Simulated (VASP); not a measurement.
**Zn: single point with LDA**

The system is Zn.

```
Zn
1.0
     0.00000    1.89068    1.89068
     1.89068    0.00000    1.89068
     1.89068    1.89068    0.00000
Zn
1
Direct
  0.00000 0.00000 0.00000
```

This isn't the form of Zn at room conditions, which is hcp.

| Quantity | Value |
| --- | --- |
| Program | VASP 6.6.1 |
| Task | single point |
| Functional | LDA |
| Potentials or basis | VASP PAW LDA potentials, release 64 (Zn) |
| Cutoff | 500 eV |
| k mesh | 18 × 18 × 18 |
| Occupations | fermi-dirac, width 0.1 eV |
| Spin | no spin polarisation |

The pressure is 0.8 GPa. The band gap on the k mesh is zero (bands 6 and 7 overlap by 3.00 eV).

Levels at points of the mesh, in eV from the Fermi level:
```tsv
k point	band 3	band 4	band 5	band 6	band 7	band 8	band 9	band 10
(0.00, 0.00, 0.00)	-8.00	-8.00	-7.53	-7.53	19.81	19.81	19.81	19.94
(0.50, 0.00, 0.00)	-8.01	-7.18	-7.18	-3.36	-1.20	16.52	16.52	18.40
(0.50, 0.50, 0.00)	-7.19	-7.09	-7.09	-1.27	2.17	8.98	8.98	13.00
```

It took 19 s on 1 thread of Intel Xeon 8481C (shared host), peak memory 0.14 GiB.
